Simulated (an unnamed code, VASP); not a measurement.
SbPd: VASP beside the unnamed code

File INCAR:

```
SYSTEM = SbPd
PREC = Accurate
ENCUT = 500
EDIFF = 1E-6
ISMEAR = -1
SIGMA = 0.05
LREAL = .FALSE.
LASPH = .TRUE.
NELM = 120
ALGO = Normal
ISIF = 2
LWAVE = .FALSE.
LCHARG = .FALSE.
GGA = RE
NBANDS = 14
GGA_COMPAT = .FALSE.
```

The input KPOINTS:

```
Automatic mesh
0
G
  12 12 12
  0 0 0
```

File POSCAR:

```
SbPd
1.0
    0.0000000000      2.7767012551      2.7767012551
    2.7767012551      0.0000000000      2.7767012551
    2.7767012551      2.7767012551      0.0000000000
Pd Sb
1 1
Direct
    0.5000000000      0.5000000000      0.5000000000
    0.0000000000      0.0000000000      0.0000000000
```

Input for the unnamed code:

```yaml
crystal:
  lattice:
    - [0.0, 2.7767012551, 2.7767012551]
    - [2.7767012551, 0.0, 2.7767012551]
    - [2.7767012551, 2.7767012551, 0.0]
  atoms:
    - { symbol: Pd, position: [0.5, 0.5, 0.5] }
    - { symbol: Sb, position: [0.0, 0.0, 0.0] }
basis:
  ecutwfc: "600 eV"
  ecutrho_ratio: 4
kpoints:
  mp_grid: { grid: [12, 12, 12] }
hamiltonian:
  xc: revpbe
scf:
  occupations: { method: fermi_dirac, width: 0.05 }
output:
  forces: true
  stress: true
  write_density: true
  write_potential: true
  elf: true
  volumetric_format: npy
```

Alike in both runs: task single point; functional revPBE; k mesh 12 × 12 × 12; occupations fermi-dirac, width 0.05 eV; no spin polarisation.

|  | VASP | unnamed code |
| --- | --- | --- |
| version | VASP 6.6.1 | unnamed code |
| potentials or method | VASP PAW PBE potentials, release 64 (Pd, Sb) | scalar-relativistic, plane waves, PAW |
| plane-wave cutoff (eV) | 500 | 600 |
| valence electrons in the cell | 15 | 33 |

```tsv
	VASP	unnamed code	unnamed code less VASP
gap on the k mesh at the Fermi level (eV)	none	none	-
pressure (GPa)	1.5	1.7	+0.25
```

VASP's potentials were made for PBE, not for revPBE. A gap of «none» marks a metal or a gap that the smearing closes. The functional is the same, so the differences come from potentials, cutoffs and numerics. VASP's potentials hold 15 valence electrons a cell and the unnamed code's 33, so a difference there can come from the potentials and not from the codes.

Spin-orbit coupling is off throughout.

Run times:

- unnamed code: 3.5 s of wall time on 2 threads of an Arm Neoverse V2, started by `dft run input.yaml --threads 2 --pin off --max-ram 2662MiB --backend cpu --events-out ev --progress --plain --runs-dir out`.

Each run was timed once on a shared host, so it is rough. A run may also have computed things that aren't shown. The unnamed code was a development build. These times show the scale of the cost.
